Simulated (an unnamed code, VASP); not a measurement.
# Zn: VASP beside the unnamed code

```
Zn
1.0
     2.63563    0.00000    0.00000
    -1.31781    2.28252    0.00000
     0.00000    0.00000    5.09254
Zn
2
Direct
  0.33333 0.66667 0.25000
  0.66667 0.33333 0.75000
```

Alike in both runs: functional PBE; k mesh 18 × 18 × 10; occupations fermi-dirac, width 0.08 eV; no spin polarisation.

The unnamed code relaxed the structure, and its values are those at the end. VASP's run is a single point on that final structure, the one shown.

|  | VASP | unnamed code |
| --- | --- | --- |
| version | VASP 6.6.1 | unnamed code |
| potentials or method | VASP PAW PBE potentials, release 64 (Zn) | PAW with the unnamed code's default frozen-core files, scalar-relativistic |
| plane-wave cutoff (eV) | 520 | 420 |
| valence electrons in the cell | 24 | 24 |

The unnamed code gave:

| Item | Value |
| --- | --- |
| pressure (GPa) | 0.0 |

Which values does VASP return?

Pressure (GPa): 0.3.

Run times:

|  | VASP | unnamed code |
| --- | --- | --- |
| wall time | not given | 70 s |
| run on | 1 core | 1 thread |
| processor | Intel Xeon Platinum 8488C (Sapphire Rapids) | Arm Neoverse V2 |
| launch command | `mpirun -np 1 vasp_std > vasp.out` | `dft run input.yaml --threads 1 --pin off --max-ram 3584MiB --backend cpu --events-out ev --progress --plain --runs-dir out` |

Each run was timed once on a host shared with other jobs, which can slow it. The unnamed code's time covers its whole relaxation, of 14 steps. The unnamed code was a development build. These times show the scale of the cost.
